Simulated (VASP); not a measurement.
# BaTe in VASP: a series of runs, part 3 of 3

VASP 6.6.1.

## (4) Single point, PBE

INCAR

```
  PREC = Accurate
  ENCUT = 520
  EDIFF = 1E-7
  ISMEAR = -1
  SIGMA = 0.05
  LREAL = F
  LASPH = T
  NELM = 60
  ALGO = Normal
  ISIF = 2
  LWAVE = F
  LCHARG = F
  GGA = PE
  NBANDS = 15
```

KPOINTS

```
Automatic mesh
0
Gamma
  14 14 14
```

POSCAR

```
BaTe
1.0
    0.0000000000      3.4100000000      3.4100000000
    3.4100000000      0.0000000000      3.4100000000
    3.4100000000      3.4100000000      0.0000000000
Ba Te
1 1
Direct
    0.0000000000      0.0000000000      0.0000000000
    0.5000000000      0.5000000000      0.5000000000
```

Potentials or basis: VASP PAW PBE potentials, release 64 (Ba_sv, Te).

The run is started by

```console
$ cat potpaw_PBE.64/Ba_sv/POTCAR potpaw_PBE.64/Te/POTCAR > POTCAR
$ mpirun -np 1 vasp_std > vasp.out
```

OUTCAR:

```text
PREC = Accurate
   ENCUT = 520
   EDIFF = 1E-7
   ISMEAR = -1
   LREAL = F
   LASPH = T
   NELM = 60
   ISIF = 2
   GGA = PE

 ion  position               nearest neighbor table
   1  0.000  0.000  0.000-   2 3.41   2 3.41   2 3.41   2 3.41   2 3.41   2 3.41
   2  0.500  0.500  0.500-   1 3.41   1 3.41   1 3.41   1 3.41   1 3.41   1 3.41

  LATTYP: Found a face centered cubic cell.
 ALAT       =     6.8200000000

  Lattice vectors:

 A1 = (   0.0000000000,   3.4100000000,   3.4100000000)
[... 616 lines left out ...]

------------------------ aborting loop because EDIFF is reached ----------------------------------------

  FORCE on cell =-STRESS in cart. coord.  units (eV):
  Direction    XX          YY          ZZ          XY          YZ          ZX
  --------------------------------------------------------------------------------------
  -------------------------------------------------------------------------------------
  Total        2.0990930      2.0990930      2.0990930      0.0000000     -0.0000000      0.0000000
  in kB       42.4081304     42.4081304     42.4081304      0.0000000     -0.0000000      0.0000000
  external PRESSURE =      42.4081304 kB  Pullay stress =       0.0000000 kB

 VOLUME and BASIS-vectors are now :
 -----------------------------------------------------------------------------
  energy-cutoff  :      520.00
  volume of cell :       79.30
      direct lattice vectors                 reciprocal lattice vectors
     0.000000000  3.410000000  3.410000000    -0.146627566  0.146627566  0.146627566
     3.410000000  0.000000000  3.410000000     0.146627566 -0.146627566  0.146627566
     3.410000000  3.410000000  0.000000000     0.146627566  0.146627566 -0.146627566

 POSITION                                       TOTAL-FORCE (eV/Angst)
 -----------------------------------------------------------------------------------
      0.00000      0.00000      0.00000         0.000000     -0.000000      0.000000
      3.41000      3.41000      3.41000        -0.000000      0.000000     -0.000000
 -----------------------------------------------------------------------------------
    total drift:                                0.000000      0.000000      0.000000

  FREE ENERGIE OF THE ION-ELECTRON SYSTEM (eV)
  ---------------------------------------------------
  free  energy   TOTEN  =        -8.5129101736 eV

  energy  without entropy=       -8.5129101562  energy(sigma->0) =       -8.51291016
```

Wall time 65 s (1 thread of AMD EPYC 9R45 (Zen 5), shared host); peak memory 0.26 GiB.

What came out:

| Quantity | Value |
| --- | --- |
| Free energy | -8.5129 eV |
| Pressure | 4.2 GPa |
| Band gap on the k mesh | 1.33 eV (least direct gap 1.71 eV) |

Caveat: the cell stands under pressure; spin-orbit coupling is left out, which moves the levels of the heavy elements. A k mesh can miss the band edges.

## (5) Single point, PBE (x and y stretched by +1.5 %, z held)

INCAR

```
SYSTEM = BaTe
ALGO = Normal
EDIFF = 1E-7
ENCUT = 520
GGA = PE
ISIF = 2
ISMEAR = -1
LASPH = .TRUE.
LCHARG = .FALSE.
LREAL = .FALSE.
LWAVE = .FALSE.
NBANDS = 15
NELM = 60
PREC = Accurate
SIGMA = 0.05
```

KPOINTS

```
k-points
0
G
  10 10 10
  0 0 0
```

POSCAR

```
BaTe
1.0
    0.0000000000      3.4611500000      3.4100000000
    3.4611500000      0.0000000000      3.4100000000
    3.4611500000      3.4611500000      0.0000000000
Ba Te
1 1
Direct
    0.0000000000      0.0000000000      0.0000000000
    0.5000000000      0.5000000000      0.5000000000
```

Potentials or basis: VASP PAW PBE potentials, release 64 (Ba_sv, Te).

The run is started by

```console
$ cat potpaw_PBE.64/Ba_sv/POTCAR potpaw_PBE.64/Te/POTCAR > POTCAR
$ mpirun -np 1 vasp_std > vasp.out
```

OUTCAR:

```text
SYSTEM = BaTe
   EDIFF = 1E-7
   ENCUT = 520
   GGA = PE
   ISIF = 2
   ISMEAR = -1
   LASPH = .TRUE.
   LREAL = .FALSE.
   NELM = 60
   PREC = Accurate

 ion  position               nearest neighbor table
   1  0.000  0.000  0.000-   2 3.41   2 3.41   2 3.46   2 3.46   2 3.46   2 3.46
   2  0.500  0.500  0.500-   1 3.41   1 3.41   1 3.46   1 3.46   1 3.46   1 3.46

  LATTYP: Found a body centered tetragonal cell.
 ALAT       =     4.8948052714
 C/A-ratio  =     1.3933138546

  Lattice vectors:

 A1 = (   0.0000000000,  -3.4611500000,  -3.4100000000)
 A2 = (   0.0000000000,   3.4611500000,  -3.4100000000)
 A3 = (   3.4611500000,   0.0000000000,   3.4100000000)

Analysis of symmetry for initial positions (statically):
=====================================================================
 Subroutine PRICEL returns:
 Original cell was already a primitive cell.

 Routine SETGRP: Setting up the symmetry group for a
 body centered tetragonal supercell.

 Subroutine GETGRP returns: Found 16 space group operations
 (whereof 16 operations were pure point group operations)
 out of a pool of 16 trial point group operations.

[... 176 lines left out ...]
      7       2.5761      2.00000
      8       2.6252      2.00000
      9       5.4506      0.00000
     10       5.4506      0.00000
     11       5.5486      0.00000
     12       5.6743      0.00000
     13       6.1182      0.00000
     14       6.2105      0.00000
[... 401 lines left out ...]
      2      -9.7683      2.00000
      3      -9.5577      2.00000
      4      -9.5490      2.00000
      5      -6.6499      2.00000
      6       1.0276      2.00000
      7       1.9895      2.00000
      8       2.0832      2.00000
      9       4.4361      0.00000
     10       7.0819      0.00000
     11       7.2302      0.00000
     12       8.1291      0.00000
     13       8.1548      0.00000
     14       9.4726      0.00000
     15      10.8289      0.00000

 [... further k-points ...]

------------------------ aborting loop because EDIFF is reached ----------------------------------------

  FORCE on cell =-STRESS in cart. coord.  units (eV):
  Direction    XX          YY          ZZ          XY          YZ          ZX
  --------------------------------------------------------------------------------------
  -------------------------------------------------------------------------------------
  Total        1.2904238      1.2904238      1.9733604      0.0000000      0.0000000     -0.0000000
  in kB       25.3056642     25.3056642     38.6982900      0.0000000      0.0000000     -0.0000000
  external PRESSURE =      29.7698728 kB  Pullay stress =       0.0000000 kB

 VOLUME and BASIS-vectors are now :
 -----------------------------------------------------------------------------
  energy-cutoff  :      520.00
  volume of cell :       81.70
      direct lattice vectors                 reciprocal lattice vectors
     0.000000000  3.461150000  3.410000000    -0.144460656  0.144460656  0.146627566
     3.461150000  0.000000000  3.410000000     0.144460656 -0.144460656  0.146627566
     3.461150000  3.461150000  0.000000000     0.144460656  0.144460656 -0.146627566

 POSITION                                       TOTAL-FORCE (eV/Angst)
 -----------------------------------------------------------------------------------
      0.00000      0.00000      0.00000         0.000000     -0.000000      0.000000
      3.46115      3.46115      3.41000         0.000000      0.000000      0.000000
 -----------------------------------------------------------------------------------
    total drift:                                0.000000      0.000000      0.000000

  FREE ENERGIE OF THE ION-ELECTRON SYSTEM (eV)
  ---------------------------------------------------
  free  energy   TOTEN  =        -8.5632043735 eV

  energy  without entropy=       -8.5632043611  energy(sigma->0) =       -8.56320437
```

Run time: 63 s. Hardware: 1 thread of AMD EPYC 9R45 (Zen 5), shared host; peak memory 0.27 GiB.

What came out:

```
Free energy            : -8.5632 eV
Pressure               : 3.0 GPa
Band gap on the k mesh : 1.37 eV (least direct gap 1.75 eV)
```

Stress tensor (GPa, compression positive):
```
2.53 0.00 0.00
0.00 2.53 0.00
0.00 0.00 3.87
```

Caveat: the cell differs from its parent crystal (x and y stretched by +1.5 %, z held); spin-orbit coupling is left out, which moves the levels of the heavy elements. A k mesh can miss the band edges.

## (6) The runs side by side

| cell | k mesh | gap on the mesh (eV) | pressure (GPa) |
| --- | --- | --- | --- |
| a = 4.822 Å, angles 60.0°, 2 atoms, atomic positions A | 8 × 8 × 8 | 1.33 | 4.2 |
| a = 4.822 Å, angles 60.0°, 2 atoms, atomic positions B | 10 × 10 × 10 | 1.35 | 4.4 |
| a = 4.822 Å, angles 60.0°, 2 atoms, atomic positions A | 14 × 14 × 14 | 1.33 | 4.2 |
| a = 4.859, b = 4.859, c = 4.895 Å, angles 59.8, 59.8, 60.5°, 2 atoms, atomic positions A | 10 × 10 × 10 | 1.37 | 3.0 |

Alike in all rows: task single point; level PBE; potentials or basis VASP PAW PBE potentials, release 64 (Ba_sv, Te); no spin polarisation; cutoff (eV) 520; smearing fermi-dirac 0.05 eV.

Caveats: spin-orbit coupling is left out, which moves the levels of the heavy elements; the cell stands under pressure (at least some runs).

Total energies depend on the potentials used, so only differences within one code and one set of settings carry meaning.
